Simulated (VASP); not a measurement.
# SnTe (Imm2) in VASP: single point with r2SCAN

Aim: the single point of SnTe with r2SCAN.

Everything below comes from runs of VASP 6.6.1. Logs are shortened: lines on timing, memory, paths and dates and some standing lists are left out, and cuts for length are marked.

## (1) The cell of the first run

It takes space group Imm2 (No. 44, orthorhombic). Conventional cell: a = 4.456 Å, b = 6.302 Å, c = 4.456 Å, α = 90.00°, β = 90.00°, γ = 90.00°. Sn (site symmetry mm2) has 6 Te at 3.03 to 3.28 Å within 4.0 Å. Within 4.0 Å of Te (site symmetry mm2) lie 6 Sn at 3.03 to 3.28 Å.

## (2) Single point, r2SCAN

POSCAR reads:

```
SnTe
1.0
    0.0000000000      3.1508500000      3.1508500000
    3.1508500000      0.0000000000      3.1508500000
    3.1508500000      3.1508500000      0.0000000000
Sn Te
1 1
Direct
    0.0000000000      0.0000000000      0.0000000000
    0.5000000000      0.5400000000      0.5000000000
```

INCAR.step1 reads:

```
SYSTEM = SnTe
PREC     = Accurate       ! precision mode
ENCUT    = 550            ! plane-wave cutoff, eV
ISMEAR   = 0              ! smearing method
SIGMA    = 0.01           ! smearing width, eV
LREAL    = .FALSE.        ! projectors in reciprocal space
LASPH    = .TRUE.         ! aspherical terms in the spheres
NELM     = 120            ! most SCF steps
NBANDS   = 17             ! bands
GGA      = PE             ! functional
ALGO     = Normal         ! electronic algorithm
EDIFF    = 1E-5           ! SCF threshold, eV
LWAVE    = .TRUE.         ! write WAVECAR
LCHARG   = .FALSE.        ! write CHGCAR
GGA_COMPAT= .FALSE.
```

INCAR.step2 reads:

```
SYSTEM = SnTe
PREC     = Accurate       ! precision mode
ENCUT    = 550            ! plane-wave cutoff, eV
EDIFF    = 1E-6           ! SCF threshold, eV
ISMEAR   = 0              ! smearing method
SIGMA    = 0.01           ! smearing width, eV
LREAL    = .FALSE.        ! projectors in reciprocal space
LASPH    = .TRUE.         ! aspherical terms in the spheres
NELM     = 120            ! most SCF steps
ALGO     = Normal         ! electronic algorithm
ISIF     = 2              ! what is computed and relaxed
LWAVE    = .FALSE.        ! write WAVECAR
LCHARG   = .FALSE.        ! write CHGCAR
METAGGA  = R2SCAN         ! meta-GGA
LMIXTAU  = .TRUE.       
NBANDS   = 17             ! bands
ISTART   = 1            
GGA_COMPAT= .FALSE.
```

KPOINTS reads:

```
Automatic mesh
0
G
  4 4 4
  0 0 0
```

Potentials or basis: VASP PAW PBE potentials, release 64 (Sn_d, Te).

The run is started by

```sh
$ cat potpaw_PBE.64/Sn_d/POTCAR potpaw_PBE.64/Te/POTCAR > POTCAR
$ cp INCAR.step1 INCAR
$ mpirun -np 1 vasp_std > vasp.out
$ cp INCAR.step2 INCAR
$ mpirun -np 1 vasp_std > vasp.out
```

OUTCAR:

```text
SYSTEM = SnTe
   PREC = Accurate
   ENCUT = 550
   EDIFF = 1E-6
   ISMEAR = 0
   LREAL = .FALSE.
   LASPH = .TRUE.
   NELM = 120
   ISIF = 2
   METAGGA = R2SCAN
   ISTART = 1

 ion  position               nearest neighbor table
   1  0.000  0.000  0.000-   2 3.03   2 3.03   2 3.16   2 3.16   2 3.28   2 3.28
   2  0.500  0.540  0.500-   1 3.03   1 3.03   1 3.16   1 3.16   1 3.28   1 3.28

  LATTYP: Found a face centered cubic cell.
 ALAT       =     6.3017000000

  Lattice vectors:

 A1 = (   0.0000000000,   3.1508500000,   3.1508500000)
 A2 = (   3.1508500000,   0.0000000000,   3.1508500000)
 A3 = (   3.1508500000,   3.1508500000,   0.0000000000)

Analysis of symmetry for initial positions (statically):
=====================================================================
 Subroutine PRICEL returns:
 Original cell was already a primitive cell.

 Routine SETGRP: Setting up the symmetry group for a
 face centered cubic supercell.

 Subroutine GETGRP returns: Found  4 space group operations
 (whereof  4 operations were pure point group operations)
 out of a pool of 48 trial point group operations.

The static configuration has the point symmetry C_2v.

Analysis of symmetry for dynamics (positions and initial velocities):
=====================================================================
 Subroutine PRICEL returns:
 Original cell was already a primitive cell.

 Routine SETGRP: Setting up the symmetry group for a
 face centered cubic supercell.

 Subroutine GETGRP returns: Found  4 space group operations
 (whereof  4 operations were pure point group operations)
 out of a pool of 48 trial point group operations.

The dynamic configuration has the point symmetry C_2v.

 Subroutine INISYM returns: Found  4 space group operations
 (whereof  4 operations are pure point group operations),
 and found     1 'primitive' translations

----------------------------------------------------------------------------------------

                                     Primitive cell

  volume of cell :      62.5624

  direct lattice vectors                    reciprocal lattice vectors
     0.000000000  3.150850000  3.150850000    -0.158687338  0.158687338  0.158687338
     3.150850000  0.000000000  3.150850000     0.158687338 -0.158687338  0.158687338
     3.150850000  3.150850000  0.000000000     0.158687338  0.158687338 -0.158687338

  length of vectors
     4.455974803  4.455974803  4.455974803     0.274854533  0.274854533  0.274854533

  position of ions in fractional coordinates (direct lattice)
     0.000000000  0.000000000  0.000000000
     0.500000000  0.540000000  0.500000000

  ion indices of the primitive-cell ions
   primitive index   ion index
                 1           1
                 2           2

----------------------------------------------------------------------------------------

 KPOINTS: Automatic mesh

Automatic generation of k-mesh.
 Grid dimensions read from file:
 generate k-points for:    4    4    4

 Generating k-lattice:

  Cartesian coordinates                     Fractional coordinates (reciprocal lattice)
    -0.039671835  0.039671835  0.039671835     0.250000000  0.000000000  0.000000000
     0.039671835 -0.039671835  0.039671835     0.000000000  0.250000000  0.000000000
     0.039671835  0.039671835 -0.039671835     0.000000000  0.000000000  0.250000000

  Length of vectors
     0.068713633  0.068713633  0.068713633

  Shift w.r.t. Gamma in fractional coordinates (k-lattice)
     0.000000000  0.000000000  0.000000000

 Subroutine IBZKPT returns following result:
 ===========================================

 Found     18 irreducible k-points:

 Following reciprocal coordinates:
            Coordinates               Weight
  0.000000  0.000000  0.000000      1.000000
  0.250000  0.000000  0.000000      4.000000
  0.000000  0.250000  0.000000      4.000000
  0.500000  0.000000  0.000000      2.000000
  0.000000  0.500000  0.000000      2.000000
  0.250000  0.250000  0.000000      4.000000
[... 10 lines left out ...]
 -0.250000  0.500000  0.250000      2.000000
  0.250000 -0.250000  0.500000      4.000000
   k-points           NKPTS =     18   k-points in BZ     NKDIM =     18   number of bands    NBANDS=     17
   number of dos      NEDOS =    301   number of ions     NIONS =      2
   total plane-waves  NPLWV =  46656
   dimension x,y,z NGX =    36 NGY =   36 NGZ =   36
   dimension x,y,z NGXF=    72 NGYF=   72 NGZF=   72
   ions per type =               1   1
   NGX,Y,Z   is equivalent  to a cutoff of  13.43, 13.43, 13.43 a.u.
   NGXF,Y,Z  is equivalent  to a cutoff of  26.86, 26.86, 26.86 a.u.
 SYSTEM =  SnTe
   PREC   = accura    normal or accurate (medium, high low for compatibility)
   ISTART =      1    job   : 0-new  1-cont  2-samecut
   ICHARG =      0    charge: 1-file 2-atom 10-const
   ISPIN  =      1    spin polarized calculation?
   LNONCOLLINEAR =      F non collinear calculations
   LSORBIT =      F    spin-orbit coupling
   LASPH  =      T    aspherical Exc in radial PAW
   ENCUT  =  550.0 eV  40.42 Ry    6.36 a.u.   8.52  8.52  8.52*2*pi/ulx,y,z
   NELM   =    120;   NELMIN=  2; NELMDL=  0     # of ELM steps
   EDIFF  = 0.1E-05   stopping-criterion for ELM
   LREAL  =      F    real-space projection
   EDIFFG = 0.1E-04   stopping-criterion for IOM
   NSW    =      0    number of steps for IOM
   IBRION =     -1    ionic relax: 0-MD 1-quasi-New 2-CG
   NFREE  =      0    steps in history (QN), initial steepest desc. (CG)
   ISIF   =      2    stress and relaxation
   ISYM   =      2    0-nonsym 1-usesym 2-fastsym
   POTIM  = 0.5000    time-step for ionic-motion
   TEBEG  =    0.0;   TEEND  =   0.0 temperature during run
   PSTRESS=    0.0 pullay stress
   NELECT =      20.0000    total number of electrons
   NUPDOWN=      -1.0000    fix difference up-down
   EMIN   =  10.00;   EMAX   =-10.00  energy-range for DOS
   EFERMI =   0.00;   METHOD = LEGACY
   ISMEAR =     0;   SIGMA  =   0.01  broadening in eV -4-tet -1-fermi 0-gaus
   EFERMI_NEDOS =   21; number of points for ismear=-14 and -15
   IALGO  =     38    algorithm
   IMIX   =      4    mixing-type and parameters
     AMIX     =   0.40;   BMIX     =  1.00
     AMIX_MAG =   1.60;   BMIX_MAG =  1.00
  volume/ion in A,a.u.               =      31.28       211.10
  Fermi-wavevector in a.u.,A,eV,Ry     =   1.119387  2.115336 17.048485  1.253028
  Thomas-Fermi vector in A             =   2.256026
   LORBIT       =      0    0 simple, 1 ext, 2 COOP (PROOUT), +10 PAW based schemes
   METAGGA = R2SCAN    functional components
   LHFCALC =     F    Hartree Fock is set to
   AEXX    =    0.0000 exact exchange contribution
   IVDW    =     0    specifies the selected vdW correction
   LEPSILON=     F    determine dielectric tensor
   LRPA    =     F    only Hartree local field effects (RPA)
 non-spin polarized calculation
 Gauss-broadening in eV      SIGMA  =   0.01
  energy-cutoff  :      550.00
  volume of cell :       62.56
 maximum number of plane-waves:      1850
 NGX is ok and might be reduce to    36

 number of electron      19.9999998 magnetization

 Free energy of the ion-electron system (eV)
  ---------------------------------------------------
  ext. energy  EPLUGINS =         0.00000000
  ---------------------------------------------------
  free energy    TOTEN  =       -50.67920625 eV

  energy without entropy =      -50.67920625  energy(sigma->0) =      -50.67920625

 E-fermi :   7.0805     XC(G=0): -10.0681

 val. band max:        7.0352342008   @ k =   0.5000   0.0000   0.0000
 cond. band min:       7.1456761752   @ k =   0.5000   0.0000   0.0000
 fundamental gap:      0.1104419745
 Fermi energy:         7.0804995951

 k-point     1 :       0.0000    0.0000    0.0000
  band No.  band energies     occupation
      1     -15.7233      2.00000
      2     -15.7195      2.00000
      3     -15.7116      2.00000
      4     -15.7054      2.00000
      5     -15.7038      2.00000
      6      -6.5292      2.00000
[... 9 lines left out ...]
     16      12.2064      0.00000
     17      14.1630      0.00000

 k-point     2 :       0.2500    0.0000    0.0000
  band No.  band energies     occupation
      1     -15.7249      2.00000
      2     -15.7225      2.00000
      3     -15.7100      2.00000
      4     -15.7022      2.00000
      5     -15.7021      2.00000
      6      -5.9966      2.00000
[... 9 lines left out ...]
     16      13.2374      0.00000
     17      17.1757      0.00000

 k-point     3 :       0.0000    0.2500    0.0000
  band No.  band energies     occupation
      1     -15.7266      2.00000
      2     -15.7223      2.00000
      3     -15.7081      2.00000
      4     -15.7043      2.00000
      5     -15.7002      2.00000
      6      -6.0055      2.00000
[... 9 lines left out ...]
     16      13.2599      0.00000
     17      17.2236      0.00000

 k-point     4 :       0.5000    0.0000    0.0000
  band No.  band energies     occupation
      1     -15.7272      2.00000
      2     -15.7260      2.00000
      3     -15.7085      2.00000
      4     -15.6997      2.00000
      5     -15.6983      2.00000
      6      -5.1645      2.00000
[... 9 lines left out ...]
     16      16.1575      0.00000
     17      16.1707      0.00000
[... 223 lines left out ...]
      1     -15.7439      2.00000
      2     -15.7144      2.00000
      3     -15.7082      2.00000
      4     -15.7001      2.00000
      5     -15.6938      2.00000
      6      -4.8576      2.00000
[... 9 lines left out ...]
     16      18.0106      0.00000
     17      18.3470      0.00000

 k-point    17 :      -0.2500    0.5000    0.2500
  band No.  band energies     occupation
      1     -15.7344      2.00000
      2     -15.7232      2.00000
      3     -15.7081      2.00000
      4     -15.7017      2.00000
      5     -15.6925      2.00000
      6      -4.7476      2.00000
[... 9 lines left out ...]
     16      17.8026      0.00000
     17      18.2502      0.00000

 k-point    18 :       0.2500   -0.2500    0.5000
  band No.  band energies     occupation
      1     -15.7369      2.00000
      2     -15.7207      2.00000
      3     -15.7060      2.00000
      4     -15.7005      2.00000
      5     -15.6959      2.00000
      6      -4.7579      2.00000
[... 9 lines left out ...]
     16      17.8151      0.00000
     17      18.3143      0.00000

------------------------ aborting loop because EDIFF is reached ----------------------------------------

  FORCE on cell =-STRESS in cart. coord.  units (eV):
  Direction    XX          YY          ZZ          XY          YZ          ZX
  --------------------------------------------------------------------------------------
  -------------------------------------------------------------------------------------
  Total        0.7832653      0.6611652      0.7832653     -0.0000000      0.0000000      0.0877199
  in kB       20.0588624     16.9319667     20.0588624     -0.0000000      0.0000000      2.2464442
  external PRESSURE =      19.0165639 kB  Pullay stress =       0.0000000 kB

 VOLUME and BASIS-vectors are now :
 -----------------------------------------------------------------------------
  energy-cutoff  :      550.00
  volume of cell :       62.56
      direct lattice vectors                 reciprocal lattice vectors
     0.000000000  3.150850000  3.150850000    -0.158687338  0.158687338  0.158687338
     3.150850000  0.000000000  3.150850000     0.158687338 -0.158687338  0.158687338
     3.150850000  3.150850000  0.000000000     0.158687338  0.158687338 -0.158687338

 POSITION                                       TOTAL-FORCE (eV/Angst)
 -----------------------------------------------------------------------------------
      0.00000      0.00000      0.00000        -0.066933     -0.000000     -0.066933
      3.27688      3.15085      3.27688         0.066933      0.000000      0.066933
 -----------------------------------------------------------------------------------
    total drift:                               -0.000381      0.000000     -0.000381

  FREE ENERGIE OF THE ION-ELECTRON SYSTEM (eV)
  ---------------------------------------------------
  free  energy   TOTEN  =       -50.6792062485 eV

  energy  without entropy=      -50.6792062485  energy(sigma->0) =      -50.67920625
```

It took 65 s on 1 thread of Intel Xeon (Emerald Rapids), shared host; peak memory 0.22 GiB.

Results:

```yaml
Free_energy: -50.6792 eV
Pressure: 1.9 GPa
Largest_force: 0.095 eV/Å
Band_gap_on_the_k_mesh: 0.11 eV
```

Forces on the atoms (eV/Å):
```
Sn  -0.067  0.000 -0.067
Te   0.067  0.000  0.067
```

Stress tensor (GPa, compression positive):
```
2.01 0.00 0.22
0.00 1.69 0.00
0.22 0.00 2.01
```

Caveat: the k points lie up to 0.43 Å⁻¹ apart; semilocal functionals underestimate gaps, and a narrow one can read as zero; the PAW data sets were made with another functional, which shifts forces and pressure a little; spin-orbit coupling is left out, which moves the levels of the heavy elements. A k mesh can miss the band edges.
